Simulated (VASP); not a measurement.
# MoW2C4 (Cmmm) in VASP: relaxation of cell and atoms with PBE

Aim: the relaxation of cell and atoms of MoW2C4 with PBE.

Program: VASP 6.6.1. These are calculated values, not measurements. Logs are shortened: lines on timing, memory, paths and dates and some standing lists are left out, and cuts for length are marked.

## 1. The cell of the first run

It takes space group Cmmm (No. 65, orthorhombic). The conventional cell has a = 6.599 Å, b = 7.162 Å, c = 4.511 Å, α = 90.00°, β = 90.00°, γ = 90.00°. Mo (site symmetry mmm) has 6 C at 2.03 to 2.72 Å and 2 W at 2.23 Å within 2.8 Å. Within 2.5 Å of W (site symmetry 2mm) lie 4 C at 1.89 to 2.37 Å and 1 W at 2.13 Å and 1 Mo at 2.23 Å. C (site symmetry 2mm) has 2 W at 2.37 Å and 2 Mo at 2.72 Å and 1 C at 3.02 Å within 3.1 Å. Within 2.5 Å of C (site symmetry m2m) lie 2 W at 1.89 Å and 1 Mo at 2.03 Å.

The cell was generated, and may not be a known phase.

## 2. Relaxation of cell and atoms, PBE

INCAR reads:

```
SYSTEM = MoW2C4
PREC = Accurate
ENCUT = 600
EDIFF = 1E-7
ISMEAR = 0
SIGMA = 0.2
LREAL = .False.
LASPH = .True.
NELM = 120
ALGO = Normal
ISIF = 3
LWAVE = .False.
LCHARG = .False.
GGA = PE
IBRION = 2
NSW = 36
EDIFFG = -0.08
GGA_COMPAT = .False.
NELMIN = 4
```

KPOINTS reads:

```
regular mesh
0
Gamma
  4 4 4
  0 0 0
```

POSCAR reads:

```
MoW2C4
1.0
    3.2995363400     -3.5810622200      0.0000000000
    3.2995363400      3.5810622200      0.0000000000
    0.0000000000      0.0000000000      4.5112660300
Mo W C
1 2 4
Direct
    0.5000000000      0.5000000000      0.0000000000
    0.1615914300      0.1615914300      0.0000000000
    0.8384085700      0.8384085700      0.0000000000
    0.7290503600      0.7290503600      0.5000000000
    0.2709496400      0.2709496400      0.5000000000
    0.2172144200      0.7827855800      0.0000000000
    0.7827855800      0.2172144200      0.0000000000
```

Potentials or basis: VASP PAW PBE potentials, release 64 (Mo_sv, W_sv, C).

On the command line:

```bash
$ cat potpaw_PBE.64/Mo_sv/POTCAR potpaw_PBE.64/W_sv/POTCAR potpaw_PBE.64/C/POTCAR > POTCAR
$ mpirun -np 1 vasp_std > vasp.out
```

OUTCAR:

```text
SYSTEM = MoW2C4
   PREC = Accurate
   ENCUT = 600
   EDIFF = 1E-7
   ISMEAR = 0
   LREAL = .False.
   LASPH = .True.
   NELM = 120
   ISIF = 3
   GGA = PE
   IBRION = 2
   NSW = 36
   EDIFFG = -0.08
   NELMIN = 4

 ion  position               nearest neighbor table
   1  0.500  0.500  0.000-   6 2.03   7 2.03   2 2.23   3 2.23   4 2.72   5 2.72   4 2.72   5 2.72

   2  0.162  0.162  0.000-   6 1.89   7 1.89   3 2.13   1 2.23   5 2.37   5 2.37
   3  0.838  0.838  0.000-   6 1.89   7 1.89   2 2.13   1 2.23   4 2.37   4 2.37
   4  0.729  0.729  0.500-   3 2.37   3 2.37   1 2.72   1 2.72
   5  0.271  0.271  0.500-   2 2.37   2 2.37   1 2.72   1 2.72
   6  0.217  0.783  0.000-   2 1.89   3 1.89   1 2.03
   7  0.783  0.217  0.000-   2 1.89   3 1.89   1 2.03

  LATTYP: Found a base centered orthorhombic cell.
 ALAT       =     6.5990726800
 B/A-ratio  =     1.0853228608
 C/A-ratio  =     0.6836212069

  Lattice vectors:

 A1 = (   3.2995363400,  -3.5810622200,   0.0000000000)
 A2 = (   3.2995363400,   3.5810622200,   0.0000000000)
 A3 = (   0.0000000000,   0.0000000000,   4.5112660300)

Analysis of symmetry for initial positions (statically):
=====================================================================
 Subroutine PRICEL returns:
 Original cell was already a primitive cell.

 Routine SETGRP: Setting up the symmetry group for a
 base centered orthorhombic supercell.

 Subroutine GETGRP returns: Found  8 space group operations
 (whereof  8 operations were pure point group operations)
 out of a pool of  8 trial point group operations.

The static configuration has the point symmetry D_2h.

Analysis of symmetry for dynamics (positions and initial velocities):
=====================================================================
 Subroutine PRICEL returns:
 Original cell was already a primitive cell.

 Routine SETGRP: Setting up the symmetry group for a
 base centered orthorhombic supercell.

 Subroutine GETGRP returns: Found  8 space group operations
 (whereof  8 operations were pure point group operations)
 out of a pool of  8 trial point group operations.

The dynamic configuration has the point symmetry D_2h.

 Subroutine INISYM returns: Found  8 space group operations
 (whereof  8 operations are pure point group operations),
 and found     1 'primitive' translations

----------------------------------------------------------------------------------------

                                     Primitive cell

  volume of cell :     106.6088
[... 114 lines left out ...]
     AMIX     =   0.40;   BMIX     =  1.00
     AMIX_MAG =   1.60;   BMIX_MAG =  1.00
  volume/ion in A,a.u.               =      15.23       102.78
  Fermi-wavevector in a.u.,A,eV,Ry     =   1.336451  2.525526 24.301389  1.786102
  Thomas-Fermi vector in A             =   2.465077
   LORBIT       =      0    0 simple, 1 ext, 2 COOP (PROOUT), +10 PAW based schemes
   GGA     = PE    functional components
   LHFCALC =     F    Hartree Fock is set to
   AEXX    =    0.0000 exact exchange contribution
   IVDW    =     0    specifies the selected vdW correction
   LEPSILON=     F    determine dielectric tensor
   LRPA    =     F    only Hartree local field effects (RPA)
 conjugate gradient relaxation of ions
 non-spin polarized calculation
 Gauss-broadening in eV      SIGMA  =   0.20
  energy-cutoff  :      600.00
  volume of cell :      106.61
 maximum number of plane-waves:      3574
 NGX is ok and might be reduce to    40

--------------------------------------- Ionic step        1  -------------------------------------------

 number of electron      58.0000000 magnetization

 Free energy of the ion-electron system (eV)
  ---------------------------------------------------
  ext. energy  EPLUGINS =         0.00000000
  ---------------------------------------------------
  free energy    TOTEN  =       -54.18871921 eV

  energy without entropy =      -54.09212321  energy(sigma->0) =      -54.14042121

------------------------ aborting loop because EDIFF is reached ----------------------------------------

  FORCE on cell =-STRESS in cart. coord.  units (eV):
  Direction    XX          YY          ZZ          XY          YZ          ZX
  --------------------------------------------------------------------------------------
  -------------------------------------------------------------------------------------
  Total       52.9221912     23.1959372    -27.6065464      0.0000000      0.0000000      0.0000000
  in kB      795.3443186    348.6015302   -414.8866357      0.0000000      0.0000000      0.0000000
  external PRESSURE =     243.0197377 kB  Pullay stress =       0.0000000 kB
[... 28 lines left out ...]
--------------------------------------- Ionic step        2  -------------------------------------------

 number of electron      58.0000005 magnetization

 E-fermi :   3.1638     XC(G=0):  -9.5843

 val. band max:        3.1634432719   @ k =   0.2500   0.2500   0.2500
 cond. band min:       3.1871716736   @ k =   0.5000   0.0000   0.0000
 fundamental gap:      0.0237284018
 Fermi energy:         3.1638354738

 k-point     1 :       0.0000    0.0000    0.0000
  band No.  band energies     occupation
      1     -71.1933      2.00000
      2     -71.1929      2.00000
      3     -58.1229      2.00000
      4     -35.9094      2.00000
      5     -35.5834      2.00000
      6     -35.5489      2.00000
[... 841 lines left out ...]
  FREE ENERGIE OF THE ION-ELECTRON SYSTEM (eV)
  ---------------------------------------------------
  free  energy   TOTEN  =       -58.1228855899 eV

  energy  without entropy=      -58.0237529119  energy(sigma->0) =      -58.07331925

[... ionic steps 4 to 19 ...]

--------------------------------------- Ionic step       20  -------------------------------------------

 number of electron      57.9999994 magnetization

------------------------ aborting loop because EDIFF is reached ----------------------------------------
[... 77 lines left out ...]
--------------------------------------- Ionic step       22  -------------------------------------------

 number of electron      57.9999995 magnetization

 Free energy of the ion-electron system (eV)
  ---------------------------------------------------
  ext. energy  EPLUGINS =         0.00000000
  ---------------------------------------------------
  free energy    TOTEN  =       -67.96005432 eV

  energy without entropy =      -67.88689122  energy(sigma->0) =      -67.92347277

 E-fermi :   6.9236     XC(G=0): -11.6423

 val. band max:        6.8769483518   @ k =   0.5000   0.2500   0.2500
 cond. band min:       6.9324925203   @ k =   0.2500   0.2500   0.5000
 fundamental gap:      0.0555441685
 Fermi energy:         6.9235914975

 k-point     1 :       0.0000    0.0000    0.0000
  band No.  band energies     occupation
      1     -67.0087      2.00000
      2     -66.9874      2.00000
      3     -54.2731      2.00000
      4     -31.5654      2.00000
      5     -31.3524      2.00000
      6     -31.3130      2.00000
[... 800 lines left out ...]
  FREE ENERGIE OF THE ION-ELECTRON SYSTEM (eV)
  ---------------------------------------------------
  free  energy   TOTEN  =       -67.9600543192 eV

  energy  without entropy=      -67.8868912157  energy(sigma->0) =      -67.92347277

 reached required accuracy - stopping structural energy minimisation
```

It took 36 min on 1 thread of Oxide Virtual Turin-like, shared host; peak memory 0.27 GiB.

Results:

* Free energy: -67.9601 eV
* Relaxed volume: 13.28 Å³/atom
* Relaxed cell: a = 5.570 Å, b = 5.570 Å, c = 3.048 Å, α = 90.00°, β = 90.00°, γ = 79.40°
* Space group after relaxing (to 0.1 Å): Cmmm (No. 65)
* Energy gained by relaxing: 1967.3 meV/atom
* Ionic steps: 22
* Pressure after relaxing: 0.1 GPa
* Largest force after relaxing: 0.026 eV/Å
* Band gap on the k mesh: zero (bands 29 and 30 overlap by 0.88 eV)

Forces on the atoms (eV/Å):
```
Mo   0.000  0.000  0.000
W    0.010  0.000  0.000
W   -0.010  0.000  0.000
C    0.015  0.000  0.000
C   -0.015  0.000  0.000
C    0.000  0.026  0.000
C    0.000 -0.026  0.000
```

Step by step:
```tsv
step	energy change (eV)	largest force (eV/Å)	pressure (GPa)	volume (Å³)
1	0.0000	10.6198	24.30	106.61
2	1.3361	7.5923	0.03	136.64
3	-3.9342	8.0403	-11.82	119.41
4	-3.9920	7.9404	-11.24	118.64
5	-8.3663	7.2989	-7.18	109.22
6	-8.6528	6.1961	-12.20	111.61
7	-11.2056	8.2437	9.62	94.80
8	-11.8979	2.5353	-3.94	99.30
9	-11.9094	2.4297	-2.94	98.83
10	-12.9343	3.1442	7.33	92.19
11	-13.0553	3.8879	13.69	89.45
12	-13.5745	1.2490	6.95	90.02
13	-13.6175	0.4839	4.95	90.22
14	-13.6939	0.3884	2.07	91.45
15	-13.7427	0.2905	-3.03	93.89
16	-13.7437	0.2660	-2.41	93.57
17	-13.7630	0.2831	-0.36	93.06
18	-13.7644	0.2873	0.38	92.88
19	-13.7680	0.2002	0.11	92.96
20	-13.7704	0.1293	-0.38	93.12
21	-13.7704	0.1134	-0.33	93.10
22	-13.7713	0.0259	0.09	92.96
```

Final structure:
```yaml
crystal:
  lattice:
    - [4.28549, -3.55818, 0.00000]
    - [4.28549, 3.55818, 0.00000]
    - [0.00000, 0.00000, 3.04802]
  atoms:
    - { symbol: Mo, position: [0.50000, 0.50000, 0.00000] }
    - { symbol: W, position: [0.16568, 0.16568, 0.00000] }
    - { symbol: W, position: [0.83432, 0.83432, 0.00000] }
    - { symbol: C, position: [0.67733, 0.67733, 0.50000] }
    - { symbol: C, position: [0.32267, 0.32267, 0.50000] }
    - { symbol: C, position: [0.19466, 0.80534, 0.00000] }
    - { symbol: C, position: [0.80534, 0.19466, 0.00000] }
```

Caveat: a cell axis changed by over 15 % at a fixed basis, so the end point is rough; spin-orbit coupling is left out, which moves the levels of the heavy elements.

The gap in the log of VASP goes by the Fermi energy; the results here count the filled bands.